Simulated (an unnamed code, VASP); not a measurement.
# Two plane-wave programs on Ti3Te2Se

```xyz
6
Lattice="3.2083 -3.6855 0.0000 3.2083 3.6855 0.0000 0.0000 0.0000 5.9155" Properties=species:S:1:pos:R:3 pbc="T T T"
Ti    0.0000    0.0000    0.0000
Ti    1.6041    1.8428    2.9578
Ti    1.6041   -1.8428    2.9578
Te    1.6041    1.8428    0.0000
Te    1.6041   -1.8428    0.0000
Se    0.0000    0.0000    2.9578
```

Alike in both runs: task relaxation of cell and atoms; functional PBE; k mesh 3 × 3 × 2; occupations gaussian, width 0.15 eV; collinear spin.

|  | VASP | unnamed code |
| --- | --- | --- |
| version | VASP 6.6.1 | unnamed code |
| potentials or method | VASP PAW PBE potentials, release 64 (Ti_sv, Te, Se) | scalar-relativistic, plane waves, PAW |
| plane-wave cutoff (eV) | 500 | 420 |
| valence electrons in the cell | 54 | 84 |

VASP gave:

| Property | Result |
| --- | --- |
| gap on the k mesh at the Fermi level, each at its own relaxed structure (eV) | none |
| net moment per atom (μB) | 0.00 |
| size of the moment on the site where the two differ most (μB) | 0.00 |
| relaxed volume (Å³/atom) | 25.82 |
| relaxed length of the cell vector where the two differ most in proportion (Å) | 5.353 |

Q: Estimate the unnamed code's values.

A: gap on the k mesh at the Fermi level, each at its own relaxed structure (eV): none; net moment per atom (μB): 0.85; size of the moment on the site where the two differ most (μB): 1.48; relaxed volume (Å³/atom): 26.95; relaxed length of the cell vector where the two differ most in proportion (Å): 5.459.

The net moments are unlike, so the other rows may belong to different states. Site moments also hang on the region over which each program counts them. A gap of «none» marks a metal or a gap that the smearing closes. VASP's potentials hold 54 valence electrons a cell and the unnamed code's 84, so a difference there can come from the potentials and not from the codes.

The k mesh is coarse, so the values compare programs but aren't converged. Neither program's run includes spin-orbit coupling.

How long it took:

- unnamed code: 5.6 min of wall time on 1 thread of an Intel Xeon at 2.5 GHz (Skylake/Cascade Lake), started by `dft run input.yaml --threads 1 --pin off --max-ram 2560MiB --backend cpu --events-out ev --progress --plain --runs-dir out`.

Each time is that of a single run on a shared host, so it is rough. The unnamed code's time covers its whole relaxation, of 9 steps. The unnamed code was a development build. These times show the scale of the cost.
